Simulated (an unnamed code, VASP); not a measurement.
## One calculation of InP, two programs

The input INCAR:

```
SYSTEM = InP
ALGO = Normal
EDIFF = 1E-6
ENCUT = 500
GGA = PE
GGA_COMPAT = .FALSE.
ISIF = 2
ISMEAR = 1
LASPH = .TRUE.
LCHARG = .FALSE.
LREAL = .FALSE.
LWAVE = .FALSE.
NBANDS = 16
NELM = 120
PREC = Accurate
SIGMA = 0.1
```

File KPOINTS:

```
k-points
0
G
  3 3 3
  0 0 0
```

POSCAR

```
InP
1.0
    0.0000000000      2.9305000000      2.9305000000
    2.9305000000      0.0000000000      2.9305000000
    2.9305000000      2.9305000000      0.0000000000
In P
1 1
Direct
    0.0035473911      0.0018005960     -0.0066255912
    0.2368496500      0.2433250791      0.2745612098
```

Input for the unnamed code:

```yaml
crystal:
  lattice:
    - [0.0, 2.9305, 2.9305]
    - [2.9305, 0.0, 2.9305]
    - [2.9305, 2.9305, 0.0]
  atoms:
    - { symbol: In, position: [0.0035473911235618543, 0.0018005960383187958, -0.0066255911549676135] }
    - { symbol: P, position: [0.2368496499711257, 0.2433250791048422, 0.2745612097790604] }
basis:
  ecutwfc: 550.0
kpoints:
  mp_grid:
    grid: [3, 3, 3]
hamiltonian:
  xc: pbe
  pseudopotentials:
    kind: paw
scf:
  occupations:
    method: methfessel_paxton
output:
  forces: true
```

Alike in both runs: task single point; functional PBE; k mesh 3 × 3 × 3; no spin polarisation.

```csv
,VASP,unnamed code
version,VASP 6.6.1,unnamed code
potentials or method,"VASP PAW PBE potentials, release 64 (In_d, P), cutoff 500 eV","plane waves, PAW"
occupations,"methfessel-paxton of order 1, width 0.1 eV",methfessel-paxton of order 1
valence electrons in the cell,18,18
```

|  | VASP | unnamed code | unnamed code less VASP |
| --- | --- | --- | --- |
| rms of the force components (eV/Å) | 0.621 | 0.627 | +0.0060 |

Atom by atom the forces differ by 0.007 eV/Å (rms over components).

The k mesh is coarse, so the values compare programs but aren't converged.
